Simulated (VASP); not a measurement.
# BeP3 (I4/mmm) in VASP: relaxation of cell and atoms with PBE

Aim: the relaxation of cell and atoms of BeP3 with PBE.

Everything below comes from runs of VASP 6.6.1. Logs are shortened: lines on timing, memory, paths and dates and some standing lists are left out, and cuts for length are marked.

### 1 The cell of the first run

Symmetry: I4/mmm, No. 139, tetragonal system. The conventional cell has a = 3.308 Å, b = 3.308 Å, c = 10.078 Å, α = 90.00°, β = 90.00°, γ = 90.00°. Within 3.1 Å of Be (site symmetry 4/mmm) lie 12 P at 2.34 to 3.01 Å. Within 3.1 Å of P (site symmetry 4/mmm) lie 4 Be at 2.34 Å and 8 P at 3.01 Å. Within 3.1 Å of P (site symmetry -4m2) lie 8 P at 2.34 to 3.01 Å and 4 Be at 3.01 Å.

### 2 Relaxation of cell and atoms, PBE

File INCAR:

```
ALGO = Fast ; EDIFF = 1E-6
EDIFFG = -0.01 ; ENCUT = 600
GGA = PE ; IBRION = 2
ISIF = 3 ; ISMEAR = 0
LASPH = T ; LCHARG = F
LREAL = F ; LWAVE = F
NELM = 60 ; NSW = 100
PREC = Accurate ; SIGMA = 0.1
```

File KPOINTS:

```
k-points
0
Gamma
  20 20 20
```

File POSCAR:

```
BeP3
1.0
   -1.6539284688      1.6539284688      5.0390213509
    1.6539284688     -1.6539284688      5.0390213509
    1.6539284688      1.6539284688     -5.0390213509
Be P
1 3
Direct
    0.0000000000      0.0000000000      0.0000000000
    0.5000000000      0.5000000000      0.0000000000
    0.2500000000      0.7500000000      0.5000000000
    0.7500000000      0.2500000000      0.5000000000
```

Potentials or basis: VASP PAW PBE potentials, release 64 (Be, P).

The run is started by

```bash
> cat potpaw_PBE.64/Be/POTCAR potpaw_PBE.64/P/POTCAR > POTCAR
> mpirun -np 1 vasp_std > vasp.out
```

OUTCAR:

```text
EDIFF = 1E-6
   EDIFFG = -0.01
   ENCUT = 600
   GGA = PE
   IBRION = 2
   ISIF = 3
   ISMEAR = 0
   LASPH = T
   LREAL = F
   NELM = 60
   NSW = 100
   PREC = Accurate

 ion  position               nearest neighbor table
   1  0.000  0.000  0.000-   2 2.34   2 2.34   2 2.34   2 2.34
   2  0.500  0.500  0.000-   1 2.34   1 2.34   1 2.34   1 2.34
   3  0.250  0.750  0.500-   4 2.34   4 2.34   4 2.34   4 2.34
   4  0.750  0.250  0.500-   3 2.34   3 2.34   3 2.34   3 2.34

  LATTYP: Found a body centered tetragonal cell.
 ALAT       =     3.3078569376
 C/A-ratio  =     3.0466984794

  Lattice vectors:

 A1 = (  -1.6539284688,   1.6539284688,   5.0390213509)
 A2 = (   1.6539284688,  -1.6539284688,   5.0390213509)
 A3 = (   1.6539284688,   1.6539284688,  -5.0390213509)

Analysis of symmetry for initial positions (statically):
=====================================================================
 Subroutine PRICEL returns:
 Original cell was already a primitive cell.

 Routine SETGRP: Setting up the symmetry group for a
 body centered tetragonal supercell.

 Subroutine GETGRP returns: Found 16 space group operations
 (whereof 16 operations were pure point group operations)
 out of a pool of 16 trial point group operations.

The static configuration has the point symmetry D_4h.

Analysis of symmetry for dynamics (positions and initial velocities):
=====================================================================
 Subroutine PRICEL returns:
 Original cell was already a primitive cell.

 Routine SETGRP: Setting up the symmetry group for a
 body centered tetragonal supercell.

 Subroutine GETGRP returns: Found 16 space group operations
 (whereof 16 operations were pure point group operations)
 out of a pool of 16 trial point group operations.

The dynamic configuration has the point symmetry D_4h.

 Subroutine INISYM returns: Found 16 space group operations
 (whereof 16 operations are pure point group operations),
 and found     1 'primitive' translations

----------------------------------------------------------------------------------------

                                     Primitive cell

  volume of cell :      55.1366

  direct lattice vectors                    reciprocal lattice vectors
    -1.653928469  1.653928469  5.039021351     0.000000000  0.302310535  0.099225616
     1.653928469 -1.653928469  5.039021351     0.302310535  0.000000000  0.099225616
     1.653928469  1.653928469 -5.039021351     0.302310535  0.302310535  0.000000000

  length of vectors
     5.555420320  5.555420320  5.555420320     0.318178224  0.318178224  0.427531658

[... 105 lines left out ...]
  volume/ion in A,a.u.               =      13.78        93.02
  Fermi-wavevector in a.u.,A,eV,Ry     =   1.105973  2.089986 16.642329  1.223177
  Thomas-Fermi vector in A             =   2.242468
   LORBIT       =      0    0 simple, 1 ext, 2 COOP (PROOUT), +10 PAW based schemes
   GGA     = PE    functional components
   LHFCALC =     F    Hartree Fock is set to
   AEXX    =    0.0000 exact exchange contribution
   IVDW    =     0    specifies the selected vdW correction
   LEPSILON=     F    determine dielectric tensor
   LRPA    =     F    only Hartree local field effects (RPA)
 conjugate gradient relaxation of ions
 non-spin polarized calculation
 RMM-DIIS sequential band-by-band and
 Gauss-broadening in eV      SIGMA  =   0.10
  energy-cutoff  :      600.00
  volume of cell :       55.14
 maximum number of plane-waves:      1870
 NGX is ok and might be reduce to    48

--------------------------------------- Ionic step        1  -------------------------------------------

 number of electron      16.9999999 magnetization

 Free energy of the ion-electron system (eV)
  ---------------------------------------------------
  ext. energy  EPLUGINS =         0.00000000
  ---------------------------------------------------
  free energy    TOTEN  =       -17.59569852 eV

  energy without entropy =      -17.58772874  energy(sigma->0) =      -17.59171363

------------------------ aborting loop because EDIFF is reached ----------------------------------------

  FORCE on cell =-STRESS in cart. coord.  units (eV):
  Direction    XX          YY          ZZ          XY          YZ          ZX
  --------------------------------------------------------------------------------------
  -------------------------------------------------------------------------------------
  Total        0.0392571      0.0392571      0.9428219      0.0000000     -0.0000000      0.0000000
  in kB        1.1407478      1.1407478     27.3968482      0.0000000     -0.0000000      0.0000000
  external PRESSURE =       9.8927813 kB  Pullay stress =       0.0000000 kB
[... 101 lines left out ...]
--------------------------------------- Ionic step        4  -------------------------------------------

 number of electron      17.0000000 magnetization

 Free energy of the ion-electron system (eV)
  ---------------------------------------------------
  ext. energy  EPLUGINS =         0.00000000
  ---------------------------------------------------
  free energy    TOTEN  =       -17.61313544 eV

  energy without entropy =      -17.60316902  energy(sigma->0) =      -17.60815223

 E-fermi :   8.0146     XC(G=0): -10.7933

 val. band max:        8.0137197846   @ k =  -0.2500  -0.3500   0.1000
 cond. band min:       8.0151928237   @ k =  -0.3000  -0.3000   0.1500
 fundamental gap:      0.0014730391
 Fermi energy:         8.0145778061

 k-point     1 :       0.0000    0.0000    0.0000
  band No.  band energies     occupation
      1      -7.8217      2.00000
      2      -3.1269      2.00000
      3       0.5823      2.00000
      4       3.9086      2.00000
      5       3.9086      2.00000
      6       4.5034      2.00000
      7       6.8563      2.00000
      8       6.8563      2.00000
      9       9.0380      0.00000
     10       9.9110      0.00000
     11      10.9521      0.00000
     12      11.0831      0.00000
[... 331 lines left out ...]
 k-point    24 :      -0.3500    0.0500    0.0000
  band No.  band energies     occupation
      1      -6.1856      2.00000
      2      -2.5862      2.00000
      3      -2.0420      2.00000
      4       2.1082      2.00000
      5       3.0763      2.00000
      6       4.9345      2.00000
      7       7.7853      1.99882
      8       8.0545      0.57192
      9       8.4998      0.00000
     10       8.6539      0.00000
     11      10.2897      0.00000
     12      11.6587      0.00000

 [... further k-points ...]
[... 5 lines left out ...]
  --------------------------------------------------------------------------------------
  -------------------------------------------------------------------------------------
  Total        0.0354929      0.0354929     -0.0289071      0.0000000      0.0000000      0.0000000
  in kB        0.9986536      0.9986536     -0.8133510      0.0000000      0.0000000      0.0000000
  external PRESSURE =       0.3946521 kB  Pullay stress =       0.0000000 kB
[... 19 lines left out ...]
  FREE ENERGIE OF THE ION-ELECTRON SYSTEM (eV)
  ---------------------------------------------------
  free  energy   TOTEN  =       -17.6131354413 eV

  energy  without entropy=      -17.6031690203  energy(sigma->0) =      -17.60815223

 reached required accuracy - stopping structural energy minimisation
```

OSZICAR:

```text
N       E                     dE             d eps       ncg     rms          rms(c)
DAV:   1     0.565102263551E+02    0.56510E+02   -0.78997E+03 15384   0.134E+03
DAV:   2    -0.132495996998E+02   -0.69760E+02   -0.65371E+02 20300   0.193E+02
[... 34 lines left out ...]
DAV:   1    -0.176227914810E+02   -0.12878E-01   -0.56271E-01 16696   0.505E+00    0.585E-01
RMM:   2    -0.176158825094E+02    0.69090E-02   -0.25374E-02 15384   0.129E+00    0.269E-01
RMM:   3    -0.176133933588E+02    0.24892E-02   -0.41070E-03 15398   0.524E-01    0.106E-01
RMM:   4    -0.176131128648E+02    0.28049E-03   -0.14457E-03 15480   0.289E-01    0.470E-02
RMM:   5    -0.176131298432E+02   -0.16978E-04   -0.21082E-04 15830   0.141E-01    0.218E-02
RMM:   6    -0.176131349748E+02   -0.51316E-05   -0.53866E-05 16194   0.585E-02    0.842E-03
RMM:   7    -0.176131354413E+02   -0.46647E-06   -0.93805E-06 15170   0.270E-02
   4 F= -.17613135E+02 E0= -.17608152E+02  d E =-.322140E-02
```

Wall time 74 min (1 thread of Oxide Virtual Turin-like, shared host); peak memory 0.67 GiB.

Results:

- Free energy: -17.6131 eV
- Relaxed volume: 14.24 Å³/atom
- Relaxed cell: a = 5.756 Å, b = 5.756 Å, c = 5.756 Å, α = 146.81°, β = 146.81°, γ = 47.65°
- Space group after relaxing (to 0.1 Å): I4/mmm (No. 139)
- Energy gained by relaxing: 4.4 meV/atom
- Ionic steps: 4
- Pressure after relaxing: 0.0 GPa
- Band gap on the k mesh: zero (an odd number of electrons rules out a gap without spin polarisation)

Stress tensor (GPa, compression positive):
```
 0.10  0.00  0.00
 0.00  0.10  0.00
 0.00  0.00 -0.08
```

Step by step:
| step | energy change (eV) | largest force (eV/Å) | pressure (GPa) | volume (Å³) |
| --- | --- | --- | --- | --- |
| 1 | 0.0000 | 0.0000 | 0.99 | 55.14 |
| 2 | -0.0087 | 0.0000 | 0.23 | 55.82 |
| 3 | -0.0142 | 0.0000 | -1.09 | 57.21 |
| 4 | -0.0174 | 0.0000 | 0.04 | 56.94 |

Final structure:
```
CELL_PARAMETERS angstrom
-1.64422 1.64422 5.26573
1.64422 -1.64422 5.26573
1.64422 1.64422 -5.26573
ATOMIC_POSITIONS crystal
Be 0.00000 0.00000 0.00000
P 0.50000 0.50000 0.00000
P 0.25000 0.75000 0.50000
P 0.75000 0.25000 0.50000
```

Levels at points of the mesh, in eV from the Fermi level:
```
           k point  band 4  band 5  band 6  band 7  band 8  band 9  band 10  band 11  band 12
(0.00, 0.00, 0.00)   -4.11   -4.11   -3.51   -1.16   -1.16    1.02     1.90     2.94     3.07
(0.50, 0.00, 0.00)   -6.52   -3.00   -2.71   -1.23   -1.13    1.28     1.45     1.48     2.29
(0.50, 0.50, 0.00)   -8.19   -7.36   -5.69   -4.50   -1.72   -1.03    -0.85     0.75     3.12
(0.50, 0.50, 0.50)   -4.29   -3.81   -3.61   -2.56   -0.57   -0.57     1.09     2.88     5.14
```

Caveat: an odd number of electrons without spin polarisation forces a metal; a magnetic or distorted state may lie lower.
